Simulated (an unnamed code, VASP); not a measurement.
## Two plane-wave programs on Mg3Si

The input INCAR:

```
  PREC = Accurate
  ENCUT = 600
  EDIFF = 1E-6
  ISMEAR = 0
  SIGMA = 0.1
  LREAL = False
  LASPH = True
  NELM = 60
  ALGO = Fast
  ISIF = 3
  LWAVE = False
  LCHARG = False
  GGA = PE
  IBRION = 2
  NSW = 90
  EDIFFG = -0.04
```

KPOINTS

```
Automatic mesh
0
Gamma
  6 6 6
```

File POSCAR:

```
Mg3Si
1.0
   -2.5234080600      2.5234080600      2.5632842500
    2.5234080600     -2.5234080600      2.5632842500
    2.5234080600      2.5234080600     -2.5632842500
Mg Si
3 1
Direct
    0.0000000000      0.0000000000      0.0000000000
    0.7500000000      0.2500000000      0.5000000000
    0.2500000000      0.7500000000      0.5000000000
    0.5000000000      0.5000000000      0.0000000000
```

Input for the unnamed code:

```yaml
crystal:
  lattice:
    - [-2.52340806, 2.52340806, 2.56328425]
    - [2.52340806, -2.52340806, 2.56328425]
    - [2.52340806, 2.52340806, -2.56328425]
  atoms:
    - { symbol: Mg, position: [0.0, 0.0, 0.0] }
    - { symbol: Mg, position: [0.75, 0.25, 0.5] }
    - { symbol: Mg, position: [0.25, 0.75, 0.5] }
    - { symbol: Si, position: [0.5, 0.5, 0.0] }
basis:
  ecutwfc: 420
kpoints:
  mp_grid: { grid: [6, 6, 6] }
hamiltonian:
  xc: pbe
scf:
  occupations: { method: gaussian, width: 0.1 }
  lower_state_search: "off"
output:
  forces: true
  stress: true
  eigenvalues: true
relax:
  adjacent_minimum: "off"
  f_tol: 0.04
  max_steps: 70
  cell: { stress_tol: 0.4 }
```

Alike in both runs: task relaxation of cell and atoms; functional PBE; k mesh 6 × 6 × 6; occupations gaussian, width 0.1 eV; no spin polarisation.

|  | VASP | unnamed code |
| --- | --- | --- |
| version | VASP 6.6.1 | unnamed code |
| potentials or method | VASP PAW PBE potentials, release 64 (Mg, Si), cutoff 600 eV | scalar-relativistic, plane waves, PAW |
| valence electrons in the cell | 10 | 34 |

```tsv
	VASP	unnamed code	unnamed code less VASP
gap on the k mesh at the Fermi level, each at its own relaxed structure (eV)	none	none	-
relaxed volume (Å³/atom)	20.13	20.16	+0.027
relaxed length of the cell vector where the two differ most in proportion (Å)	4.749	4.755	+0.0055
```

A gap of «none» marks a metal or a gap that the smearing closes. VASP's potentials hold 10 valence electrons a cell and the unnamed code's 34, so a difference there can come from the potentials and not from the codes.

Noted on VASP's run: the volume moved by over 15 %.

How long it took:

- unnamed code: 9.8 s of wall time on 1 thread of an Intel Xeon 6975P-C (Granite Rapids), started by `dft run input.yaml --threads 1 --pin off --max-ram 2560MiB --backend cpu --events-out ev --progress --plain --runs-dir out`.

Each time is that of a single run on a shared host, so it is rough. The unnamed code's time covers its whole relaxation, of 8 steps. The unnamed code was a development build.
